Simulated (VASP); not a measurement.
Input of a VASP 6.6.1 run:

The input POSCAR:

```
MnNbSb
1.0
    4.0448880000      0.0000000000      0.0000000000
    0.0000000000      4.0448880000      0.0000000000
    0.0000000000      0.0000000000      7.0454080000
Mn Nb Sb
2 2 2
Direct
    0.0000000000      0.5000000000      0.3510000000
    0.5000000000      0.0000000000      0.6490000000
    0.0000000000      0.0000000000      0.0000000000
    0.5000000000      0.5000000000      0.0000000000
    0.0000000000      0.5000000000      0.7270000000
    0.5000000000      0.0000000000      0.2730000000
```

Contents of INCAR.step1:

```
  ALGO = Normal
  EDIFF = 1E-4
  ENCUT = 520
  GGA = PE
  ISMEAR = 1
  LASPH = T
  LCHARG = F
  LREAL = F
  LWAVE = T
  NBANDS = 40
  NELM = 80
  PREC = Accurate
  SIGMA = 0.033
```

Contents of INCAR.step2:

```
  ALGO = Normal
  EDIFF = 1E-7
  ENCUT = 520
  ISIF = 2
  ISMEAR = 1
  ISTART = 1
  LASPH = T
  LCHARG = T
  LELF = T
  LMIXTAU = T
  LREAL = F
  LVHAR = T
  LWAVE = F
  METAGGA = R2SCAN
  NBANDS = 40
  NELM = 80
  PREC = Accurate
  SIGMA = 0.033
```

The input KPOINTS:

```
k-points
0
Gamma
  6 6 4
```

Potentials or basis: VASP PAW PBE potentials, release 64 (Mn_pv, Nb_sv, Sb).

Run with:

```sh
$ cat potpaw_PBE.64/Mn_pv/POTCAR potpaw_PBE.64/Nb_sv/POTCAR potpaw_PBE.64/Sb/POTCAR > POTCAR
$ cp INCAR.step1 INCAR
$ mpirun -np 1 vasp_std > vasp.out
$ cp INCAR.step2 INCAR
$ mpirun -np 1 vasp_std > vasp.out
```

(1) Predict the pressure.

(2) What does it give for the band gap on the k mesh?

(3) Predict the largest force.

## Answers

(1) -8.4 GPa.

(2) zero (bands 31 and 32 overlap by 0.40 eV).

(3) 3.284 eV/Å.

Caveat: the cell stands under tension; the PAW data sets were made with another functional, which shifts forces and pressure a little; spin-orbit coupling is left out, which moves the levels of the heavy elements; the run has no spin polarisation.

The r2SCAN single point behind this (6 atoms in its input) took 8 min (wall time) on one MPI rank of Intel Xeon 6975P-C (Granite Rapids). The host was shared with other jobs.
